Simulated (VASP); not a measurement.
# SrO in VASP: a series of runs

The runs below take SrO through single point, with HSE06.

Program: VASP 6.6.1. These are calculated values, not measurements. Logs are shortened: lines on timing, memory, paths and dates and some standing lists are left out, and cuts for length are marked.

**1. The cell of the first run**

The structure is hexagonal, space group P6_3/mmc (No. 194). The conventional cell has a = 3.438 Å, b = 3.438 Å, c = 6.035 Å, α = 90.00°, β = 90.00°, γ = 120.00°. Sr (site symmetry -3m) has 6 O at 2.49 Å and 2 Sr at 3.02 Å within 3.3 Å. O (site symmetry -6m2) has 6 Sr at 2.49 Å within 3.3 Å.

**2. Single point, HSE06 (strain -3.5%)**

The input, POSCAR:

```
SrO
1.0
    3.4378120316      0.0000000000      0.0000000000
   -1.7189060158      2.9772325528      0.0000000000
    0.0000000000      0.0000000000      6.0349251164
Sr O
2 2
Direct
    0.0000000000      0.0000000000      0.0000000000
    0.0000000000      0.0000000000      0.5000000000
    0.3333333333      0.6666666667      0.2500000000
    0.6666666667      0.3333333333      0.7500000000
```

The input, INCAR.step1:

```
PREC = Accurate ; ENCUT = 520
EDIFF = 1E-5 ; ISMEAR = 0
SIGMA = 0.01 ; LREAL = False
LASPH = True ; NELM = 100
ALGO = Normal ; ISIF = 2
LWAVE = True ; LCHARG = False
GGA = PE ; NBANDS = 24
KPAR = 4
```

The input, INCAR.step2:

```
PREC = Accurate ; ENCUT = 520
EDIFF = 1E-6 ; ISMEAR = 0
SIGMA = 0.01 ; LREAL = False
LASPH = True ; NELM = 100
ALGO = Normal ; ISIF = 2
LWAVE = False ; LCHARG = False
GGA = PE ; LHFCALC = True
HFSCREEN = 0.2079 ; PRECFOCK = Normal
ISTART = 1 ; NBANDS = 24
KPAR = 4
```

The input, KPOINTS:

```
Automatic mesh
0
Gamma
  6 6 4
```

Potentials or basis: VASP PAW PBE potentials, release 64 (Sr_sv, O).

On the command line:

```bash
$ cat potpaw_PBE.64/Sr_sv/POTCAR potpaw_PBE.64/O/POTCAR > POTCAR
$ cp INCAR.step1 INCAR
$ mpirun -np 4 vasp_std > vasp.out
$ cp INCAR.step2 INCAR
$ mpirun -np 4 vasp_std > vasp.out
```

OUTCAR:

```text
PREC = Accurate
   ENCUT = 520
   EDIFF = 1E-6
   ISMEAR = 0
   LREAL = False
   LASPH = True
   NELM = 100
   ISIF = 2
   GGA = PE
   LHFCALC = True
   HFSCREEN = 0.2079
   PRECFOCK = Normal
   ISTART = 1

 ion  position               nearest neighbor table
   1  0.000  0.000  0.000-   3 2.49   4 2.49   3 2.49   4 2.49   4 2.49   3 2.49   2 3.02   2 3.02
                             2 4.57   2 4.57   2 4.57   2 4.57   2 4.57   2 4.57   2 4.57   2 4.57
   2  0.000  0.000  0.500-   3 2.49   4 2.49   3 2.49   4 2.49   4 2.49   3 2.49   1 3.02   1 3.02
                             1 4.57   1 4.57   1 4.57   1 4.57   1 4.57   1 4.57   1 4.57   1 4.57
   3  0.333  0.667  0.250-   1 2.49   2 2.49   1 2.49   2 2.49   1 2.49   2 2.49
   4  0.667  0.333  0.750-   1 2.49   2 2.49   1 2.49   2 2.49   1 2.49   2 2.49

  LATTYP: Found a hexagonal cell.
 ALAT       =     3.4378120316
 C/A-ratio  =     1.7554552317

  Lattice vectors:

 A1 = (   3.4378120316,   0.0000000000,   0.0000000000)
 A2 = (  -1.7189060158,   2.9772325528,   0.0000000000)
 A3 = (   0.0000000000,   0.0000000000,   6.0349251164)

Analysis of symmetry for initial positions (statically):
=====================================================================
 Subroutine PRICEL returns:
 Original cell was already a primitive cell.

 Routine SETGRP: Setting up the symmetry group for a
 hexagonal supercell.

 Subroutine GETGRP returns: Found 24 space group operations
 (whereof 12 operations were pure point group operations)
 out of a pool of 24 trial point group operations.

The static configuration has the point symmetry D_3d.
 The point group associated with its full space group is D_6h.

Analysis of symmetry for dynamics (positions and initial velocities):
=====================================================================
 Subroutine PRICEL returns:
 Original cell was already a primitive cell.

 Routine SETGRP: Setting up the symmetry group for a
 hexagonal supercell.

 Subroutine GETGRP returns: Found 24 space group operations
 (whereof 12 operations were pure point group operations)
 out of a pool of 24 trial point group operations.

The dynamic configuration has the point symmetry D_3d.
 The point group associated with its full space group is D_6h.

 Subroutine INISYM returns: Found 24 space group operations
 (whereof 12 operations are pure point group operations),
 and found     1 'primitive' translations

----------------------------------------------------------------------------------------

                                     Primitive cell

  volume of cell :      61.7685

  direct lattice vectors                    reciprocal lattice vectors
     3.437812032  0.000000000  0.000000000     0.290882687  0.167941197  0.000000000
    -1.718906016  2.977232553  0.000000000     0.000000000  0.335882395  0.000000000
     0.000000000  0.000000000  6.034925116     0.000000000  0.000000000  0.165702139

  length of vectors
     3.437812032  3.437812032  6.034925116     0.335882395  0.335882395  0.165702139

  position of ions in fractional coordinates (direct lattice)
     0.000000000  0.000000000  0.000000000
     0.000000000  0.000000000  0.500000000
     0.333333333  0.666666667  0.250000000
     0.666666667  0.333333333  0.750000000

  ion indices of the primitive-cell ions
   primitive index   ion index
                 1           1
                 2           2
                 3           3
                 4           4

----------------------------------------------------------------------------------------

 KPOINTS: Automatic mesh

Automatic generation of k-mesh.
 Grid dimensions read from file:
 generate k-points for:    6    6    4

 Generating k-lattice:

  Cartesian coordinates                     Fractional coordinates (reciprocal lattice)
     0.048480448  0.027990200  0.000000000     0.166666667  0.000000000  0.000000000
     0.000000000  0.055980399  0.000000000     0.000000000  0.166666667  0.000000000
     0.000000000  0.000000000  0.041425535     0.000000000  0.000000000  0.250000000

  Length of vectors
     0.055980399  0.055980399  0.041425535

  Shift w.r.t. Gamma in fractional coordinates (k-lattice)
     0.000000000  0.000000000  0.000000000

 Subroutine IBZKPT returns following result:
 ===========================================

 Found     21 irreducible k-points:

 Following reciprocal coordinates:
            Coordinates               Weight
  0.000000  0.000000  0.000000      1.000000
  0.166667  0.000000  0.000000      6.000000
  0.333333  0.000000  0.000000      6.000000
  0.500000  0.000000  0.000000      3.000000
  0.166667  0.166667  0.000000      6.000000
  0.333333  0.166667  0.000000     12.000000
[... 13 lines left out ...]
  0.333333  0.166667  0.500000     12.000000
  0.333333  0.333333  0.500000      2.000000
   k-points           NKPTS =     21   k-points in BZ     NKDIM =    144   number of bands    NBANDS=     24
   number of dos      NEDOS =    301   number of ions     NIONS =      4
   total plane-waves  NPLWV =  37632
   dimension x,y,z NGX =    28 NGY =   28 NGZ =   48
   dimension x,y,z NGXF=    56 NGYF=   56 NGZF=   96
   ions per type =               2   2
   NGX,Y,Z   is equivalent  to a cutoff of  13.54, 13.54, 13.22 a.u.
   NGXF,Y,Z  is equivalent  to a cutoff of  27.08, 27.08, 26.45 a.u.
 SYSTEM =  unknown system
   PREC   = accura    normal or accurate (medium, high low for compatibility)
   ISTART =      1    job   : 0-new  1-cont  2-samecut
   ICHARG =      0    charge: 1-file 2-atom 10-const
   ISPIN  =      1    spin polarized calculation?
   LNONCOLLINEAR =      F non collinear calculations
   LSORBIT =      F    spin-orbit coupling
   LASPH  =      T    aspherical Exc in radial PAW
   ENCUT  =  520.0 eV  38.22 Ry    6.18 a.u.   6.39  6.39 11.22*2*pi/ulx,y,z
   NELM   =    100;   NELMIN=  2; NELMDL=  0     # of ELM steps
   EDIFF  = 0.1E-05   stopping-criterion for ELM
   LREAL  =      F    real-space projection
   EDIFFG = 0.1E-04   stopping-criterion for IOM
   NSW    =      0    number of steps for IOM
   IBRION =     -1    ionic relax: 0-MD 1-quasi-New 2-CG
   NFREE  =      0    steps in history (QN), initial steepest desc. (CG)
   ISIF   =      2    stress and relaxation
   ISYM   =      3    0-nonsym 1-usesym 2-fastsym
   POTIM  = 0.5000    time-step for ionic-motion
   TEBEG  =    0.0;   TEEND  =   0.0 temperature during run
   PSTRESS=    0.0 pullay stress
   NELECT =      32.0000    total number of electrons
   NUPDOWN=      -1.0000    fix difference up-down
   EMIN   =  10.00;   EMAX   =-10.00  energy-range for DOS
   EFERMI =   0.00;   METHOD = LEGACY
   ISMEAR =     0;   SIGMA  =   0.01  broadening in eV -4-tet -1-fermi 0-gaus
   EFERMI_NEDOS =   21; number of points for ismear=-14 and -15
   IALGO  =     38    algorithm
   IMIX   =      1    mixing-type and parameters
     AMIX     =   0.40;   BMIX     =  1.00
     AMIX_MAG =   1.60;   BMIX_MAG =  1.00
  volume/ion in A,a.u.               =      15.44       104.21
  Fermi-wavevector in a.u.,A,eV,Ry     =   1.314829  2.484666 23.521411  1.728775
  Thomas-Fermi vector in A             =   2.445054
   LORBIT       =      0    0 simple, 1 ext, 2 COOP (PROOUT), +10 PAW based schemes
   GGA     = PE    functional components
   LHFCALC =     T    Hartree Fock is set to
   PRECFOCK=normal    Normal, Fast or Accurate (Low or Medium for compatibility)
   ENCUT4O =  -1.0   cutoff for four orbital integrals eV
   NKREDX  =     1    reduce k-point grid by
   NKREDY  =     1    reduce k-point grid by
   NKREDZ  =     1    reduce k-point grid by
   AEXX    =    0.2500 exact exchange contribution
   HFSCREEN=    0.2079 screening length (either q_TF or 0.3 A-1)
   HFSCREENC=   0.2079 screening length for correlation (either q_TF or 0.3 A-1)
   ENCUTFOCK=  -1.0 apply spherical cutoff to Coloumb kernel
   IVDW    =     0    specifies the selected vdW correction
   LEPSILON=     F    determine dielectric tensor
   LRPA    =     F    only Hartree local field effects (RPA)
 non-spin polarized calculation
 Gauss-broadening in eV      SIGMA  =   0.01
  energy-cutoff  :      520.00
  volume of cell :       61.77
 maximum number of plane-waves:      1684
 NGX is ok and might be reduce to    28

 number of electron      32.0000005 magnetization

 Free energy of the ion-electron system (eV)
  ---------------------------------------------------
  ext. energy  EPLUGINS =         0.00000000
  ---------------------------------------------------
  free energy    TOTEN  =       -27.48281033 eV

  energy without entropy =      -27.48281033  energy(sigma->0) =      -27.48281033

 E-fermi :   1.3583     XC(G=0):  -8.6256

 val. band max:        1.2631420387   @ k =   0.3333   0.3333   0.0000
 cond. band min:       6.3205839676   @ k =   0.0000   0.0000   0.0000
 fundamental gap:      5.0574419289
 Fermi energy:         1.3582891703

 k-point     1 :       0.0000    0.0000    0.0000
  band No.  band energies     occupation
      1     -33.3215      2.00000
      2     -32.9832      2.00000
      3     -17.5591      2.00000
      4     -15.5968      2.00000
      5     -13.5270      2.00000
      6     -13.5270      2.00000
[... 16 lines left out ...]
     23      10.9837      0.00000
     24      11.3628      0.00000

 k-point     2 :       0.1667    0.0000    0.0000
  band No.  band energies     occupation
      1     -33.2731      2.00000
      2     -32.9445      2.00000
      3     -17.3235      2.00000
      4     -16.0709      2.00000
      5     -13.6172      2.00000
      6     -13.5739      2.00000
[... 16 lines left out ...]
     23      11.3408      0.00000
     24      12.8386      0.00000

 k-point     3 :       0.3333    0.0000    0.0000
  band No.  band energies     occupation
      1     -33.1742      2.00000
      2     -32.8659      2.00000
      3     -17.0219      2.00000
      4     -16.3855      2.00000
      5     -14.2000      2.00000
      6     -14.0897      2.00000
[... 16 lines left out ...]
     23      12.9607      0.00000
     24      13.0566      0.00000
[... 433 lines left out ...]
 k-point    20 :       0.3333    0.1667    0.5000
  band No.  band energies     occupation
      1     -32.9782      2.00000
      2     -32.9782      2.00000
      3     -16.6021      2.00000
      4     -16.6021      2.00000
      5     -14.1865      2.00000
      6     -14.1865      2.00000
[... 16 lines left out ...]
     23      12.8040      0.00000
     24      12.8040      0.00000

 k-point    21 :       0.3333    0.3333    0.5000
  band No.  band energies     occupation
      1     -32.9554      2.00000
      2     -32.9554      2.00000
      3     -16.5577      2.00000
      4     -16.5577      2.00000
      5     -14.3636      2.00000
      6     -14.3636      2.00000
[... 16 lines left out ...]
     23      12.4794      0.00000
     24      12.4794      0.00000

------------------------ aborting loop because EDIFF is reached ----------------------------------------

  FORCE on cell =-STRESS in cart. coord.  units (eV):
  Direction    XX          YY          ZZ          XY          YZ          ZX
  --------------------------------------------------------------------------------------
  -------------------------------------------------------------------------------------
  Total        4.6861166      4.6861166      5.3582350      0.0000000      0.0000000     -0.0000000
  in kB      121.5505413    121.5505413    138.9842433      0.0000000      0.0000000     -0.0000000
  external PRESSURE =     127.3617753 kB  Pullay stress =       0.0000000 kB

 VOLUME and BASIS-vectors are now :
 -----------------------------------------------------------------------------
  energy-cutoff  :      520.00
  volume of cell :       61.77
      direct lattice vectors                 reciprocal lattice vectors
     3.437812032  0.000000000  0.000000000     0.290882687  0.167941197  0.000000000
    -1.718906016  2.977232553  0.000000000     0.000000000  0.335882395  0.000000000
     0.000000000  0.000000000  6.034925116     0.000000000  0.000000000  0.165702139

 POSITION                                       TOTAL-FORCE (eV/Angst)
 -----------------------------------------------------------------------------------
      0.00000      0.00000      0.00000         0.000000      0.000000      0.000000
      0.00000      0.00000      3.01746         0.000000      0.000000      0.000000
     -0.00000      1.98482      1.50873        -0.000000     -0.000000      0.000000
      1.71891      0.99241      4.52619        -0.000000      0.000000      0.000000
 -----------------------------------------------------------------------------------
    total drift:                                0.000000      0.000000     -0.000000

  FREE ENERGIE OF THE ION-ELECTRON SYSTEM (eV)
  ---------------------------------------------------
  free  energy   TOTEN  =       -27.4828103269 eV

  energy  without entropy=      -27.4828103269  energy(sigma->0) =      -27.48281033
```

Run time: 20 min. Hardware: 4 MPI ranks of Intel Xeon 6975P-C (Granite Rapids), shared host; peak memory 0.31 GiB.

Results:

```
Free energy            : -27.4828 eV
Pressure               : 12.7 GPa
Band gap on the k mesh : 5.06 eV (least direct gap 5.17 eV)
```

Stress tensor (GPa, compression positive):
```
12.16  0.00  0.00
 0.00 12.16  0.00
 0.00  0.00 13.90
```

Caveat: the cell differs from its parent crystal (strain -3.5%); the cell stands under pressure; the PAW data sets were made with another functional, which shifts forces and pressure a little.

**3. Single point, HSE06 (uniaxial x strain -2.1%)**

The input, POSCAR:

```
SrO
1.0
    3.4894789828      0.0000000000      0.0000000000
   -1.7447394914      3.0858546360      0.0000000000
    0.0000000000      0.0000000000      6.2551048056
Sr O
2 2
Direct
    0.0000000000      0.0000000000      0.0000000000
    0.0000000000      0.0000000000      0.5000000000
    0.3314912901      0.6629825803      0.2500000000
    0.6685087099      0.3370174197      0.7500000000
```

The input, INCAR.step1:

```
PREC = Accurate
ENCUT = 520
EDIFF = 1E-5
ISMEAR = 0
SIGMA = 0.01
LREAL = F
LASPH = T
NELM = 60
ALGO = Normal
ISIF = 2
LWAVE = T
LCHARG = F
GGA = PE
NBANDS = 24
KPAR = 4
```

The input, INCAR.step2:

```
PREC = Accurate
ENCUT = 520
EDIFF = 1E-7
ISMEAR = 0
SIGMA = 0.01
LREAL = F
LASPH = T
NELM = 60
ALGO = Normal
ISIF = 2
LWAVE = F
LCHARG = F
GGA = PE
LHFCALC = T
HFSCREEN = 0.2079
PRECFOCK = Normal
ISTART = 1
NBANDS = 24
KPAR = 4
```

The input, KPOINTS:

```
regular mesh
0
Gamma
  6 6 4
```

Potentials or basis: VASP PAW PBE potentials, release 64 (Sr_sv, O).

On the command line:

```bash
$ cat potpaw_PBE.64/Sr_sv/POTCAR potpaw_PBE.64/O/POTCAR > POTCAR
$ cp INCAR.step1 INCAR
$ mpirun -np 4 vasp_std > vasp.out
$ cp INCAR.step2 INCAR
$ mpirun -np 4 vasp_std > vasp.out
```

It took 32 min on 4 MPI ranks of Intel Xeon 6975P-C (Granite Rapids), shared host; peak memory 0.36 GiB.

Results (log left out):

```
Free energy            : -27.7293 eV
Pressure               : 2.2 GPa
Largest force          : 0.003 eV/Å
Band gap on the k mesh : 4.89 eV
```

Forces in eV/Å, atoms in the order of the input:
```
Sr   0.000  0.000  0.000
Sr   0.000  0.000  0.000
O    0.000  0.003  0.000
O    0.000 -0.003  0.000
```

Stress tensor (GPa, compression positive):
```
4.03 0.00 0.00
0.00 1.58 0.00
0.00 0.00 1.14
```

Levels at points of the mesh, in eV from the valence-band top:
```csv
k point,band 12,band 13,band 14,band 15,band 16,band 17,band 18,band 19,band 20,band 21
"(0.00, 0.00, 0.00)",-1.12,-1.03,-0.20,-0.05,0.00,4.89,6.02,8.20,8.43,8.44
"(0.50, 0.00, 0.00)",-1.69,-1.28,-0.65,-0.31,-0.15,5.13,7.29,8.74,9.25,10.05
"(0.00, 0.50, 0.00)",-1.64,-1.17,-0.65,-0.34,-0.10,5.14,7.21,8.75,9.22,10.01
"(0.00, 0.00, 0.50)",-1.41,-0.62,-0.62,-0.55,-0.55,6.90,6.90,8.17,8.17,8.83
"(0.50, 0.00, 0.50)",-1.54,-0.97,-0.97,-0.72,-0.72,6.35,6.35,9.96,9.96,10.59
"(0.00, 0.50, 0.50)",-1.54,-0.95,-0.95,-0.64,-0.64,6.31,6.31,9.93,9.93,10.57
```

Caveat: the cell differs from its parent crystal (uniaxial x strain -2.1%); the PAW data sets were made with another functional, which shifts forces and pressure a little. A k mesh can miss the band edges.
